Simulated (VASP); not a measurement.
# GaN (P6_3mc) in VASP: a series of runs, part 2 of 2

VASP 6.6.1. Earlier steps stand in the parts before.

**3. Single point, r2SCAN**

This run uses another cell than the first one, of 11.55 Å³/atom.

File POSCAR:

```
GaN
1.0
    3.1997059962      0.0000000000      0.0000000000
   -1.5998529981      2.7710266773      0.0000000000
    0.0000000000      0.0000000000      5.2110750500
Ga N
2 2
Direct
    0.6666666667      0.3333333333      0.4990966274
    0.3333333333      0.6666666667      0.9990966274
    0.6666666667      0.3333333333      0.8759033726
    0.3333333333      0.6666666667      0.3759033726
```

File INCAR.step1:

```
ALGO     = Normal         # electronic algorithm
EDIFF    = 1E-4           # SCF threshold, eV
ENCUT    = 520            # plane-wave cutoff, eV
GGA      = PE             # functional
ISMEAR   = 0              # smearing method
LASPH    = T              # aspherical terms in the spheres
LCHARG   = F              # write CHGCAR
LREAL    = F              # projectors in reciprocal space
LWAVE    = T              # write WAVECAR
NBANDS   = 26             # bands
NELM     = 60             # most SCF steps
PREC     = Accurate       # precision mode
SIGMA    = 0.02           # smearing width, eV
```

File INCAR.step2:

```
ALGO     = Normal         # electronic algorithm
EDIFF    = 1E-7           # SCF threshold, eV
ENCUT    = 520            # plane-wave cutoff, eV
ISIF     = 2              # what is computed and relaxed
ISMEAR   = 0              # smearing method
ISTART   = 1            
LASPH    = T              # aspherical terms in the spheres
LCHARG   = T              # write CHGCAR
LELF     = T              # ELF
LMIXTAU  = T            
LREAL    = F              # projectors in reciprocal space
LVHAR    = T            
LWAVE    = F              # write WAVECAR
METAGGA  = R2SCAN         # meta-GGA
NBANDS   = 26             # bands
NELM     = 60             # most SCF steps
PREC     = Accurate       # precision mode
SIGMA    = 0.02           # smearing width, eV
```

File KPOINTS:

```
k-points
0
Gamma
  12 12 6
```

Potentials or basis: VASP PAW PBE potentials, release 64 (Ga_d, N).

Started as:

```sh
$ cat potpaw_PBE.64/Ga_d/POTCAR potpaw_PBE.64/N/POTCAR > POTCAR
$ cp INCAR.step1 INCAR
$ mpirun -np 1 vasp_std > vasp.out
$ cp INCAR.step2 INCAR
$ mpirun -np 1 vasp_std > vasp.out
```

OUTCAR:

```text
EDIFF = 1E-7
   ENCUT = 520
   ISIF = 2
   ISMEAR = 0
   ISTART = 1
   LASPH = T
   LREAL = F
   METAGGA = R2SCAN
   NELM = 60
   PREC = Accurate

 ion  position               nearest neighbor table
   1  0.667  0.333  0.499-   4 1.96   4 1.96   4 1.96   3 1.96
   2  0.333  0.667  0.999-   3 1.96   3 1.96   3 1.96   4 1.96
   3  0.667  0.333  0.876-   2 1.96   2 1.96   2 1.96   1 1.96
   4  0.333  0.667  0.376-   1 1.96   1 1.96   1 1.96   2 1.96

  LATTYP: Found a hexagonal cell.
 ALAT       =     3.1997059962
 C/A-ratio  =     1.6286105837

  Lattice vectors:

 A1 = (   3.1997059962,   0.0000000000,   0.0000000000)
 A2 = (  -1.5998529981,   2.7710266773,   0.0000000000)
 A3 = (   0.0000000000,   0.0000000000,   5.2110750500)

Analysis of symmetry for initial positions (statically):
=====================================================================
 Subroutine PRICEL returns:
 Original cell was already a primitive cell.

 Routine SETGRP: Setting up the symmetry group for a
[... 167 lines left out ...]
 Free energy of the ion-electron system (eV)
  ---------------------------------------------------
  ext. energy  EPLUGINS =         0.00000000
  ---------------------------------------------------
  free energy    TOTEN  =       -43.81946906 eV

  energy without entropy =      -43.81946906  energy(sigma->0) =      -43.81946906

 E-fermi :   5.0971     XC(G=0): -12.5715

 val. band max:        4.9319619492   @ k =   0.0000   0.0000   0.0000
 cond. band min:       7.1667010827   @ k =   0.0000   0.0000   0.0000
 fundamental gap:      2.2347391335
 Fermi energy:         5.0970816951

 k-point     1 :       0.0000    0.0000    0.0000
  band No.  band energies     occupation
      1     -11.7455      2.00000
      2     -10.7873      2.00000
      3      -8.8867      2.00000
      4      -8.8715      2.00000
      5      -8.8715      2.00000
      6      -8.8062      2.00000
[... 685 lines left out ...]
     25      16.9668      0.00000
     26      18.7792      0.00000

 [... further k-points ...]
[... 5 lines left out ...]
  --------------------------------------------------------------------------------------
  -------------------------------------------------------------------------------------
  Total       -0.5477574     -0.5477574     -0.5744822      0.0000000      0.0000000      0.0000000
  in kB      -18.9941879    -18.9941879    -19.9209036      0.0000000      0.0000000      0.0000000
  external PRESSURE =     -19.3030931 kB  Pullay stress =       0.0000000 kB

 VOLUME and BASIS-vectors are now :
 -----------------------------------------------------------------------------
  energy-cutoff  :      520.00
  volume of cell :       46.20
      direct lattice vectors                 reciprocal lattice vectors
     3.199705996  0.000000000  0.000000000     0.312528714  0.180438537  0.000000000
    -1.599852998  2.771026677  0.000000000     0.000000000  0.360877074  0.000000000
     0.000000000  0.000000000  5.211075050     0.000000000  0.000000000  0.191898983

 POSITION                                       TOTAL-FORCE (eV/Angst)
 -----------------------------------------------------------------------------------
      1.59985      0.92368      2.60083         0.000000     -0.000000      0.005077
     -0.00000      1.84735      5.20637        -0.000000      0.000000      0.005077
      1.59985      0.92368      4.56440         0.000000      0.000000     -0.005077
     -0.00000      1.84735      1.95886         0.000000      0.000000     -0.005077
 -----------------------------------------------------------------------------------
    total drift:                                0.000002      0.000004      0.030294

  FREE ENERGIE OF THE ION-ELECTRON SYSTEM (eV)
  ---------------------------------------------------
  free  energy   TOTEN  =       -43.8194690601 eV

  energy  without entropy=      -43.8194690601  energy(sigma->0) =      -43.81946906
```

OUTCAR.step1:

```text
EDIFF = 1E-4
   ENCUT = 520
   GGA = PE
   ISMEAR = 0
[... 928 lines left out ...]
      1.59985      0.92368      2.60083        -0.000000     -0.000000      0.004990
     -0.00000      1.84735      5.20637         0.000000      0.000000      0.004990
      1.59985      0.92368      4.56440        -0.000000      0.000000     -0.004990
     -0.00000      1.84735      1.95886         0.000000     -0.000000     -0.004990
 -----------------------------------------------------------------------------------
    total drift:                               -0.000001     -0.000001     -0.002641

  FREE ENERGIE OF THE ION-ELECTRON SYSTEM (eV)
  ---------------------------------------------------
  free  energy   TOTEN  =       -24.3188593197 eV

  energy  without entropy=      -24.3188593197  energy(sigma->0) =      -24.31885932
```

It took 2 min on 1 thread of Intel Xeon 6975P-C (Granite Rapids), shared host; peak memory 0.22 GiB.

Results:

```
Free energy            : -43.8195 eV
Pressure               : -1.9 GPa
Largest force          : 0.005 eV/Å
Band gap on the k mesh : 2.23 eV
```

Forces on the atoms (eV/Å):
```
Ga   0.000  0.000  0.005
Ga   0.000  0.000  0.005
N    0.000  0.000 -0.005
N    0.000  0.000 -0.005
```

Stress tensor (GPa, compression positive):
```
-1.90  0.00  0.00
 0.00 -1.90  0.00
 0.00  0.00 -1.99
```

Levels at points of the mesh, in eV from the valence-band top:
```csv
k point,band 15,band 16,band 17,band 18,band 19,band 20,band 21,band 22
"(0.00, 0.00, 0.00)",-1.05,-0.03,0.00,0.00,2.23,4.71,9.86,10.50
"(0.50, 0.00, 0.00)",-4.23,-2.78,-2.19,-1.01,5.53,6.02,6.50,9.22
"(0.00, 0.00, 0.50)",-0.54,-0.54,-0.54,-0.54,4.66,4.66,9.09,9.09
"(0.50, 0.00, 0.50)",-1.97,-1.97,-1.92,-1.92,4.84,4.84,8.31,8.31
```

Caveat: the PAW data sets were made with another functional, which shifts forces and pressure a little.
